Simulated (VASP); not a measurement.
# CNH3 in VASP: single point with revPBE

Aim: the single point of CNH3 with revPBE.

Program: VASP 6.6.1. These are calculated values, not measurements. Logs are shortened: lines on timing, memory, paths and dates and some standing lists are left out, and cuts for length are marked.

## 1. The cell of the first run

The cell holds a molecule in a box, 5 atoms: a = 11.000 Å, b = 12.000 Å, c = 10.000 Å, α = 90.00°, β = 90.00°, γ = 90.00°.

## 2. Single point, revPBE (last atom moved by 0.04 Å along z)

The input, INCAR:

```
SYSTEM = H3CN
GGA      = RE             ! functional
ISMEAR   = 0              ! smearing method
SIGMA    = 0.03           ! smearing width, eV
LWAVE    = .FALSE.        ! write WAVECAR
LCHARG   = .FALSE.        ! write CHGCAR
ISIF     = 0              ! what is computed and relaxed
PREC     = Accurate       ! precision mode
LASPH    = .TRUE.         ! aspherical terms in the spheres
LREAL    = .FALSE.        ! projectors in reciprocal space
ALGO     = Normal         ! electronic algorithm
EDIFF    = 1E-8           ! SCF threshold, eV
NELM     = 120            ! most SCF steps
GGA_COMPAT= .FALSE.      
ENCUT    = 720            ! plane-wave cutoff, eV
EFERMI   = MIDGAP       
NELMDL   = -8           
NBANDS   = 32             ! bands
```

The input, KPOINTS:

```
k-points
0
Gamma
  1 1 1
```

The input, POSCAR:

```
H3CN
1.0
   11.0000000000      0.0000000000      0.0000000000
    0.0000000000     12.0000000000      0.0000000000
    0.0000000000      0.0000000000     10.0000000000
C N H
1 1 3
Direct
    0.5190272700      0.4640041700      0.5013600000
    0.5790636400      0.5507375000      0.4749700000
    0.4233000000      0.4628291700      0.5318300000
    0.5640000000      0.3831375000      0.4939400000
    0.5266545500      0.6203625000      0.4897000000
```

Potentials or basis: VASP PAW PBE potentials, release 64 (C, N, H).

On the command line:

```sh
$ cat potpaw_PBE.64/C/POTCAR potpaw_PBE.64/N/POTCAR potpaw_PBE.64/H/POTCAR > POTCAR
$ mpirun -np 1 vasp_gam > vasp.out
```

OUTCAR:

```text
SYSTEM = H3CN
   GGA = RE
   ISMEAR = 0
   ISIF = 0
   PREC = Accurate
   LASPH = .TRUE.
   LREAL = .FALSE.
   EDIFF = 1E-8
   NELM = 120
   ENCUT = 720
   EFERMI = MIDGAP
   NELMDL = -8

 ion  position               nearest neighbor table
   1  0.519  0.464  0.501-   4 1.09   3 1.10   2 1.26
   2  0.579  0.551  0.475-   5 1.03   1 1.26
   3  0.423  0.463  0.532-   1 1.10
   4  0.564  0.383  0.494-   1 1.09
   5  0.527  0.620  0.490-   2 1.03

  LATTYP: Found a simple orthorhombic cell.
 ALAT       =    10.0000000000
 B/A-ratio  =     1.1000000000
 C/A-ratio  =     1.2000000000

  Lattice vectors:

 A1 = (   0.0000000000,   0.0000000000,  10.0000000000)
 A2 = (  11.0000000000,   0.0000000000,   0.0000000000)
 A3 = (   0.0000000000,  12.0000000000,   0.0000000000)

Analysis of symmetry for initial positions (statically):
=====================================================================
 Subroutine PRICEL returns:
 Original cell was already a primitive cell.

 Routine SETGRP: Setting up the symmetry group for a
 simple orthorhombic supercell.

 Subroutine GETGRP returns: Found  1 space group operations
 (whereof  1 operations were pure point group operations)
 out of a pool of  8 trial point group operations.

The static configuration has the point symmetry C_1 .

Analysis of symmetry for dynamics (positions and initial velocities):
=====================================================================
 Subroutine PRICEL returns:
 Original cell was already a primitive cell.

 Routine SETGRP: Setting up the symmetry group for a
 simple orthorhombic supercell.

 Subroutine GETGRP returns: Found  1 space group operations
 (whereof  1 operations were pure point group operations)
 out of a pool of  8 trial point group operations.

The dynamic configuration has the point symmetry C_1 .

 Subroutine INISYM returns: Found  1 space group operations
 (whereof  1 operations are pure point group operations),
 and found     1 'primitive' translations

----------------------------------------------------------------------------------------

                                     Primitive cell

  volume of cell :    1320.0000

  direct lattice vectors                    reciprocal lattice vectors
    11.000000000  0.000000000  0.000000000     0.090909091  0.000000000  0.000000000
     0.000000000 12.000000000  0.000000000     0.000000000  0.083333333  0.000000000
     0.000000000  0.000000000 10.000000000     0.000000000  0.000000000  0.100000000

  length of vectors
[... 54 lines left out ...]
 SYSTEM =  H3CN
   PREC   = accura    normal or accurate (medium, high low for compatibility)
   ISTART =      0    job   : 0-new  1-cont  2-samecut
   ICHARG =      2    charge: 1-file 2-atom 10-const
   ISPIN  =      1    spin polarized calculation?
   LNONCOLLINEAR =      F non collinear calculations
   LSORBIT =      F    spin-orbit coupling
   LASPH  =      T    aspherical Exc in radial PAW
   ENCUT  =  720.0 eV  52.92 Ry    7.27 a.u.  24.07 26.25 21.88*2*pi/ulx,y,z
   NELM   =    120;   NELMIN=  2; NELMDL= -8     # of ELM steps
   EDIFF  = 0.1E-07   stopping-criterion for ELM
   LREAL  =      F    real-space projection
   EDIFFG = 0.1E-06   stopping-criterion for IOM
   NSW    =      0    number of steps for IOM
   IBRION =     -1    ionic relax: 0-MD 1-quasi-New 2-CG
   NFREE  =      0    steps in history (QN), initial steepest desc. (CG)
   ISIF   =      0    stress and relaxation
   ISYM   =      2    0-nonsym 1-usesym 2-fastsym
   POTIM  = 0.5000    time-step for ionic-motion
   TEBEG  =    0.0;   TEEND  =   0.0 temperature during run

   SCALEE = 1.0000    scale energy and forces
   PSTRESS=    0.0 pullay stress
   NELECT =      12.0000    total number of electrons
   NUPDOWN=      -1.0000    fix difference up-down
   EMIN   =  10.00;   EMAX   =-10.00  energy-range for DOS
   EFERMI =   0.00;   METHOD = MIDGAP
   ISMEAR =     0;   SIGMA  =   0.03  broadening in eV -4-tet -1-fermi 0-gaus
   EFERMI_NEDOS =   21; number of points for ismear=-14 and -15
   IALGO  =     38    algorithm
   IMIX   =      4    mixing-type and parameters
     AMIX     =   0.40;   BMIX     =  1.00
     AMIX_MAG =   1.60;   BMIX_MAG =  1.00
  volume/ion in A,a.u.               =     264.00      1781.56
  Fermi-wavevector in a.u.,A,eV,Ry     =   0.341673  0.645668  1.588350  0.116740
  Thomas-Fermi vector in A             =   1.246405
   LORBIT       =      0    0 simple, 1 ext, 2 COOP (PROOUT), +10 PAW based schemes
   GGA     = RE    functional components
   LHFCALC =     F    Hartree Fock is set to
   AEXX    =    0.0000 exact exchange contribution
   IVDW    =     0    specifies the selected vdW correction
   LEPSILON=     F    determine dielectric tensor
   LRPA    =     F    only Hartree local field effects (RPA)

   CSHIFT  =0.1000    complex shift for real part using Kramers Kronig

   OMEGAMAX=  -1.0    maximum frequency
 non-spin polarized calculation
 Gauss-broadening in eV      SIGMA  =   0.03
  energy-cutoff  :      720.00
  volume of cell :     1320.00
 maximum number of plane-waves:     28946
   NGX = 49   NGY = 53   NGZ = 43

 number of electron      12.0000001 magnetization

 Free energy of the ion-electron system (eV)
  ---------------------------------------------------
  ext. energy  EPLUGINS =         0.00000000
  ---------------------------------------------------
  free energy    TOTEN  =       -27.15705451 eV

  energy without entropy =      -27.15705451  energy(sigma->0) =      -27.15705451

 E-fermi :  -3.8371     XC(G=0):  -0.6868

 val. band max:       -6.1390512419   @ k =   0.0000   0.0000   0.0000
 cond. band min:      -1.5351986794   @ k =   0.0000   0.0000   0.0000
 fundamental gap:      4.6038525624
 Fermi energy:        -3.8371249607

 k-point     1 :       0.0000    0.0000    0.0000
  band No.  band energies     occupation
      1     -22.5872      2.00000
      2     -15.2088      2.00000
      3     -12.2301      2.00000
      4     -10.2716      2.00000
      5      -8.1913      2.00000
      6      -6.1391      2.00000
[... 10 lines left out ...]
     17       1.8827      0.00000
     18       1.9994      0.00000
 [bands above 18 left out]

------------------------ aborting loop because EDIFF is reached ----------------------------------------

 VOLUME and BASIS-vectors are now :
 -----------------------------------------------------------------------------
  energy-cutoff  :      720.00
  volume of cell :     1320.00
      direct lattice vectors                 reciprocal lattice vectors
    11.000000000  0.000000000  0.000000000     0.090909091  0.000000000  0.000000000
     0.000000000 12.000000000  0.000000000     0.000000000  0.083333333  0.000000000
     0.000000000  0.000000000 10.000000000     0.000000000  0.000000000  0.100000000

 POSITION                                       TOTAL-FORCE (eV/Angst)
 -----------------------------------------------------------------------------------
      5.70930      5.56805      5.01360        -0.481188     -0.817500      0.183027
      6.36970      6.60885      4.74970         0.734450      0.895294     -0.134112
      4.65630      5.55395      5.31830        -0.251139     -0.041402      0.126082
      6.20400      4.59765      4.93940         0.083310     -0.256740     -0.075143
      5.79320      7.44435      4.89700        -0.085432      0.220348     -0.099855
 -----------------------------------------------------------------------------------
    total drift:                               -0.000182      0.000077      0.000084

  FREE ENERGIE OF THE ION-ELECTRON SYSTEM (eV)
  ---------------------------------------------------
  free  energy   TOTEN  =       -27.1570545091 eV

  energy  without entropy=      -27.1570545091  energy(sigma->0) =      -27.15705451
```

Run time: 5.3 min. Hardware: 1 thread of Intel Xeon Platinum 8259CL at 2.50GHz (Skylake/Cascade Lake), shared host; peak memory 1.5 GiB.

Results:

```yaml
Free_energy: -27.1571 eV
Largest_force: 1.166 eV/Å
Gap_between_the_frontier_levels: 4.60 eV
```

Forces in eV/Å, atoms in the order of the input:
```
C   -0.481 -0.818  0.183
N    0.734  0.895 -0.134
H   -0.251 -0.041  0.126
H    0.083 -0.257 -0.075
H   -0.085  0.220 -0.100
```

Caveat: the cell differs from its parent crystal (last atom moved by 0.04 Å along z); the PAW data sets were made with another functional, which shifts forces and pressure a little.
